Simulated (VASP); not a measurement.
Wanted: the native input for a VASP 6.6.1 run.

```yaml
Task: single point
Functional: PBEsol
Potentials_or_basis: VASP PAW PBE potentials, release 64 (Ti_sv, C)
Cutoff: 520 eV
k_mesh: 10 × 10 × 10
Occupations: fermi-dirac, width 0.05 eV
Spin: no spin polarisation
Dipole_correction: no
Further_INCAR_settings: ALGO = Normal; EDIFF = 1e-07; NBANDS = 21
```

The structure of Ti2C lies in POSCAR:

```
Ti2C
1.0
    1.5406981810      0.8895225095      4.8137698526
   -1.5406981810      0.8895225095      4.8137698526
    0.0000000000     -1.7790450191      4.8137698526
Ti C
2 1
Direct
    0.7505540000      0.7464080000      0.7676750000
    0.2610170000      0.2491110000      0.2280050000
    0.5074300000      0.5029880000      0.4957780000
```

This cell differs from its parent crystal: atoms moved at random.

The input as run:

INCAR

```
ALGO = Normal ; EDIFF = 1E-7
ENCUT = 520 ; GGA = PS
ISIF = 2 ; ISMEAR = -1
LASPH = T ; LCHARG = F
LREAL = F ; LWAVE = F
NBANDS = 21 ; NELM = 100
PREC = Accurate ; SIGMA = 0.05
```

KPOINTS

```
k-points
0
Gamma
  10 10 10
```

Potentials or basis: VASP PAW PBE potentials, release 64 (Ti_sv, C).

Launch:

```bash
$ cat potpaw_PBE.64/Ti_sv/POTCAR potpaw_PBE.64/C/POTCAR > POTCAR
$ mpirun -np 1 vasp_std > vasp.out
```

Results of the run:

```json
{
  "Pressure": "-4.3 GPa",
  "Largest force": "0.639 eV/Å",
  "Band gap on the k mesh": "zero (band 14 reaches 8.83 eV, above the bottom of band 15 at 7.99 eV)"
}
```

Caveat: the cell differs from its parent crystal (atoms moved at random); the PAW data sets were made with another functional, which shifts forces and pressure a little.

It took 17 min on 1 thread of Intel Xeon 6975P-C (shared host), peak memory 0.53 GiB.
